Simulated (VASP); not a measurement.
**Hf7TiO15 (a cell with a defect): single point with PBE**

The system is Hf7TiO15 (a cell with a defect).

```
CELL_PARAMETERS angstrom
0.00000 5.06970 5.10173
5.29432 0.00000 5.10173
5.29432 5.06970 0.00000
ATOMIC_POSITIONS crystal
Hf 0.23747 0.00120 0.03251
Hf 0.25929 0.48236 0.99317
Hf 0.77131 0.96997 0.49167
Hf 0.21782 0.02874 0.50538
Hf 0.72378 0.50492 0.00410
Hf 0.26045 0.48805 0.47912
Hf 0.75250 0.01596 0.95838
Ti 0.74389 0.49444 0.56378
O 0.03452 0.34551 0.03606
O 0.56446 0.80991 0.50509
O 0.41912 0.47823 0.65270
O 0.90592 0.98370 0.15417
O 0.07683 0.40246 0.35414
O 0.63156 0.85323 0.88412
O 0.34469 0.64503 0.11992
O 0.83527 0.16109 0.61364
O 0.12158 0.86121 0.41217
O 0.62950 0.36589 0.89601
O 0.40083 0.08918 0.14608
O 0.89952 0.57486 0.64977
O 0.24339 0.14587 0.70094
O 0.07248 0.79557 0.84923
O 0.58756 0.29022 0.33703
```

```yaml
Program: VASP 6.6.1
Task: single point
Functional: PBE
Potentials_or_basis: VASP PAW PBE potentials, release 64 (Hf_pv, Ti_sv, O)
Cutoff: 520 eV
k_mesh: 1 × 1 × 1, shifted
Occupations: fermi-dirac, width 0.01 eV
Spin: no spin polarisation
Dipole_correction: no
Charge: 2
Further_INCAR_settings: ALGO = Normal; EDIFF = 1e-06; NBANDS = 103; NELECT = 170.0
```

```yaml
Largest_force: 0.324 eV/Å
```

Forces on the atoms (eV/Å):
```
Hf   0.041 -0.016  0.076
Hf  -0.094 -0.110 -0.083
Hf  -0.161 -0.056 -0.056
Hf  -0.030 -0.090  0.001
Hf  -0.235 -0.109 -0.195
Hf  -0.045  0.090 -0.127
Hf  -0.057 -0.093  0.076
Ti  -0.080 -0.058  0.003
O    0.110 -0.035  0.099
O    0.129 -0.055  0.096
O   -0.031 -0.078 -0.142
O    0.093  0.006 -0.028
O   -0.176  0.137 -0.036
O    0.035  0.180  0.029
O    0.069 -0.010  0.073
O    0.017  0.117 -0.045
O   -0.010 -0.010 -0.106
O    0.078  0.120 -0.044
O    0.079 -0.117  0.050
O    0.255  0.000  0.196
O    0.003  0.040 -0.139
O   -0.056  0.060  0.128
O    0.066  0.086  0.175
```

Levels at points of the mesh, in eV from the Fermi level:
| k point | band 83 | band 84 | band 85 | band 86 | band 87 | band 88 |
| --- | --- | --- | --- | --- | --- | --- |
| (0.25, 0.25, 0.25) | -0.89 | -0.77 | -0.44 | 2.16 | 2.40 | 2.73 |

Run time: 5.7 min on 1 thread of Intel Xeon 8481C, on a shared host, peak memory 0.47 GiB.

Caveat: the cell carries a net charge on a neutralising background, which shifts energy and pressure; the cell is charged against a uniform background, so pressure and absolute levels hang on convention; spin-orbit coupling is left out, which moves the levels of the heavy elements.
